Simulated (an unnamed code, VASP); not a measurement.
# Two plane-wave programs on SnO

```
Sn O
1.0
     3.80870    0.00000    0.00000
     0.00000    3.80870    0.00000
     0.00000    0.00000    4.93087
Sn O
2 2
Direct
  0.50000 0.00000 0.23258
  0.00000 0.50000 0.76742
  0.00000 0.00000 0.00000
  0.50000 0.50000 0.00000
```

Alike in both runs: functional r2SCAN; k mesh 10 × 10 × 8; occupations gaussian, width 0.01 eV; no spin polarisation.

The unnamed code relaxed the structure, and its values are those at the end. VASP's run is a single point on that final structure, the one shown.

|  | VASP | unnamed code |
| --- | --- | --- |
| version | VASP 6.6.1 | unnamed code |
| potentials or method | VASP PAW PBE potentials, release 64 (Sn_d, O) | scalar-relativistic, plane waves, PAW |
| plane-wave cutoff (eV) | 520 | 500 |
| valence electrons in the cell | 40 | 40 |

```tsv
	VASP	unnamed code	unnamed code less VASP
gap on the k mesh at the Fermi level (eV)	0.37	0.36	-0.007
least direct gap on the mesh (eV)	2.32	2.36	+0.041
pressure (GPa)	0.6	0.0	-0.57
rms of the force components (eV/Å)	0.057	0.001	-0.0563
```

VASP's potentials were made for PBE, not for r2SCAN. The functional is the same, so the differences come from potentials, cutoffs and numerics.

Time and hardware:

|  | unnamed code | VASP |
| --- | --- | --- |
| wall time | 172 s | not given |
| run on | 2 threads | 1 core |
| processor | AMD EPYC (Zen 3) | Intel Xeon 8259CL |
| launch command | `dft run input.yaml --threads 2 --pin off --max-ram 5120MiB --backend cpu --events-out ev --progress --plain --runs-dir out` | `mpirun -np 1 vasp_std > vasp.out` |

Each time is that of a single run on a shared host, so it is rough. The unnamed code's time covers its whole relaxation, of 6 steps. The unnamed code was a development build.
